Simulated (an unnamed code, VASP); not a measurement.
VOF3 in VASP and in the unnamed code

```
V O F
1.0
     5.22677    0.00000    0.00000
     0.00000    5.85777    0.00000
     0.00000    0.00000   10.11572
V O F
4 4 12
Direct
  0.22380 0.11571 0.10423
  0.27620 0.88429 0.60423
  0.72380 0.38429 0.89577
  0.77620 0.61571 0.39577
  0.11876 0.68791 0.52261
  0.38124 0.31209 0.02261
  0.61876 0.81209 0.47739
  0.88124 0.18791 0.97739
  0.00680 0.23122 0.22222
  0.04761 0.97688 0.71930
  0.28641 0.13770 0.51128
  0.21359 0.86230 0.01128
  0.45239 0.02312 0.21930
  0.49320 0.76878 0.72222
  0.50680 0.26878 0.77778
  0.54761 0.52312 0.28070
  0.78641 0.36230 0.48873
  0.71359 0.63770 0.98872
  0.95239 0.47688 0.78070
  0.99320 0.73122 0.27778
```

Alike in both runs: task electric field gradients; functional r2SCAN; k mesh 4 × 4 × 2; occupations fermi-dirac, width 0.02 eV; no spin polarisation.

```csv
,VASP,unnamed code
version,VASP 6.6.1,unnamed code
potentials or method,"VASP PAW PBE potentials, release 64 (V_sv, O, F)","plane-wave PAW, scalar-relativistic"
plane-wave cutoff (eV),520,500
valence electrons in the cell,160,160
```

```tsv
	VASP	unnamed code	unnamed code less VASP
gap on the k mesh at the Fermi level (eV)	3.36	3.37	+0.006
pressure (GPa)	-6.3	-7.4	-1.11
traceless stress, the component that is largest in VASP (GPa)	0.50	0.78	+0.279
rms of the force components (eV/Å)	0.528	0.714	+0.1860
size of Vzz on the site where it differs most (V/Å²)	25.5	27.1	+1.60
```

VASP's potentials were made for PBE, not for r2SCAN. Atom by atom the forces differ by 0.193 eV/Å (rms over components).

Cost of the runs:

|  | VASP | unnamed code |
| --- | --- | --- |
| wall time | not given | 68 s |
| run on | 1 core | 1 thread |
| processor | Intel Xeon 6975P-C (Granite Rapids) | Intel Xeon 6975P-C (Granite Rapids) |
| launch command | `mpirun -np 1 vasp_std > vasp.out` | `dft run input.yaml --threads 1 --pin off --max-ram 2560MiB --backend cpu --events-out ev --progress --plain --runs-dir out` |

Each time is that of a single run on a host shared with other jobs, which can slow it. A time includes anything else that the run computed. The unnamed code was a development build. These times show the scale of the cost.
